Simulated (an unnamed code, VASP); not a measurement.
Ga3As3CO: VASP beside the unnamed code

File INCAR:

```
SYSTEM = Ga3As3CO
  ALGO = Normal
  DIPOL = 0.5 0.5 0.323
  EDIFF = 1E-6
  ENCUT = 520
  GGA = PE
  GGA_COMPAT = .FALSE.
  IDIPOL = 3
  ISIF = 2
  ISMEAR = 0
  IVDW = 12
  LASPH = .TRUE.
  LCHARG = .TRUE.
  LDIPOL = .TRUE.
  LELF = .TRUE.
  LREAL = .FALSE.
  LVACPOTAV = .TRUE.
  LVHAR = .TRUE.
  LWAVE = .FALSE.
  NBANDS = 57
  NELM = 120
  NELMDL = -8
  PREC = Accurate
  SIGMA = 0.05
```

Contents of KPOINTS:

```
k-points
0
G
  7 5 1
  0 0 0
```

Contents of POSCAR:

```
Ga3As3CO
1.0
    4.0137031111      0.0000000000      0.0000000000
    0.0000000000      5.6762333751      0.0000000000
    0.0000000000      0.0000000000     23.3352699083
Ga As O C
3 3 1 1
Direct
    0.5000000000      0.5000000000      0.1714143447
    0.0000000000      0.0653835255      0.2680035048
    0.5000000000      0.4894639609      0.3228546357
    0.0000000000      0.2500000000      0.1714143447
    0.5000000000      0.8102208698      0.2504948966
    0.0000000000      0.2887573198      0.3593388866
    0.1666666667      1.1220906532      0.4964703624
    0.1666666667      1.1220906532      0.5457519865
```

Input for the unnamed code:

```yaml
crystal:
  lattice:
    - [4.0137031111, 0.0, 0.0]
    - [0.0, 5.6762333751, 0.0]
    - [0.0, 0.0, 23.3352699083]
  atoms:
    - { symbol: Ga, position: [0.5, 0.5, 0.1714143447] }
    - { symbol: As, position: [0.0, 0.25, 0.1714143447] }
    - { symbol: Ga, position: [0.0, 0.0653835255, 0.2680035048] }
    - { symbol: As, position: [0.5, 0.8102208698, 0.2504948966] }
    - { symbol: Ga, position: [0.5, 0.4894639609, 0.3228546357] }
    - { symbol: As, position: [0.0, 0.2887573198, 0.3593388866] }
    - { symbol: O, position: [0.1666666667, 1.1220906532, 0.4964703624] }
    - { symbol: C, position: [0.1666666667, 1.1220906532, 0.5457519865] }
basis:
  ecutwfc: 420
kpoints:
  mp_grid: { grid: [7, 5, 1] }
hamiltonian:
  xc: pbe
  pseudopotentials: { kind: paw, paw: { folder: soft_1 } }
  dispersion: d3bj
scf:
  occupations: { method: gaussian, width: 0.05 }
output:
  forces: true
  eigenvalues: true
efield:
  axis: 3
  dipole_correction: true
  ramp_width: 0.04
```

Alike in both runs: task single point; functional PBE; dispersion D3(BJ); k mesh 7 × 5 × 1; occupations gaussian, width 0.05 eV; no spin polarisation.

```csv
,VASP,unnamed code
version,VASP 6.6.1,unnamed code
potentials or method,"VASP PAW PBE potentials, release 64 (Ga_d, As_d, O, C)","scalar-relativistic, plane waves, PAW"
plane-wave cutoff (eV),520,420
valence electrons in the cell,94,94
```

The unnamed code gave:

* gap on the k mesh at the Fermi level (eV): 0.41
* least direct gap on the mesh (eV): 0.76
* rms of the force components (eV/Å): 0.553

Task: Which values does VASP return?

Result: gap on the k mesh at the Fermi level (eV): 0.40; least direct gap on the mesh (eV): 0.75; rms of the force components (eV/Å): 0.384.

Noted on VASP's run: the standard files for N, O and F lose accuracy on very short bonds.

Cost of the runs:

- unnamed code: 27 s of wall time on 2 threads of an Intel Xeon Platinum 8488C (Sapphire Rapids), started by `dft run input.yaml --threads 2 --pin off --max-ram 6144MiB --backend cpu --events-out ev --progress --plain --runs-dir out`.

Each run was timed once on a shared host, so it is rough. A time includes anything else that the run computed. The unnamed code was a development build.
